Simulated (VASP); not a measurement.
A run of VASP 6.6.1 is set up as follows.

INCAR

```
PREC = Accurate ; ENCUT = 400
EDIFF = 1E-6 ; ISMEAR = -1
SIGMA = 0.08 ; LREAL = False
LASPH = True ; NELM = 120
ALGO = Normal ; ISIF = 2
LWAVE = False ; LCHARG = False
LDIPOL = True ; IDIPOL = 3
DIPOL = 0.5 0.5 0.500 ; GGA = PE
NBANDS = 28 ; EFIELD = -0.2
GGA_COMPAT = False ; NELMDL = -8
```

KPOINTS

```
Automatic mesh
0
Gamma
  9 9 1
```

The input POSCAR:

```
W
1.0
    4.5020337158      0.0000000000      0.0000000000
   -2.2510168579      3.8988755666      0.0000000000
    0.0000000000      0.0000000000     17.8379000000
W
3
Direct
    0.1666666667      0.3333333333      0.4737015133
    0.5000000000      1.0000000000      0.4999998315
    0.8333333333      0.6666666667      0.5262986550
```

Potentials or basis: VASP PAW PBE potentials, release 64 (W_sv).

The run is started by

```console
$ cat potpaw_PBE.64/W_sv/POTCAR > POTCAR
$ mpirun -np 1 vasp_std > vasp.out
```

(1) Predict the largest force.

## Answers

(1) 0.046 eV/Å.

The PBE single point behind this (3 atoms in its input) took 2.5 min of wall time on one MPI rank of Intel Xeon (Emerald Rapids). The host was shared with other jobs, which can slow a run.
